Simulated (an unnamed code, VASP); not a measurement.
# Au in VASP and in the unnamed code

```xyz
1
Lattice="2.7367 0.0000 0.0000 0.0000 2.7367 0.0000 0.0000 0.0000 2.7367" Properties=species:S:1:pos:R:3 pbc="T T T"
Au    0.0000    0.0000    0.0000
```

Alike in both runs: task single point; functional LDA; k mesh 13 × 13 × 13; occupations fermi-dirac, width 0.1 eV; no spin polarisation.

```csv
,VASP,unnamed code
version,VASP 6.6.1,unnamed code
potentials or method,"VASP PAW LDA potentials, release 64 (Au), cutoff 520 eV","plane waves (420 eV) with PAW, scalar-relativistic"
valence electrons in the cell,11,19
```

```csv
,VASP,unnamed code,unnamed code less VASP
pressure (GPa),-8.7,-9.1,-0.38
```

LDA's correlation is that of Perdew and Zunger in VASP and of Perdew and Wang (1992) in the unnamed code. VASP's potentials hold 11 valence electrons a cell and the unnamed code's 19, so a difference there can come from the potentials and not from the codes.

Spin-orbit coupling is off throughout.

Cost of the runs:

- unnamed code: 0.75 s of wall time on 2 threads of an Arm Neoverse V1, started by `dft run input.yaml --threads 2 --pin off --max-ram 5120MiB --backend cpu --events-out ev --progress --plain --runs-dir out`.

Each time is that of a single run on a shared host, so it is rough. A time includes anything else that the run computed. The unnamed code was a development build. These times show the scale of the cost.
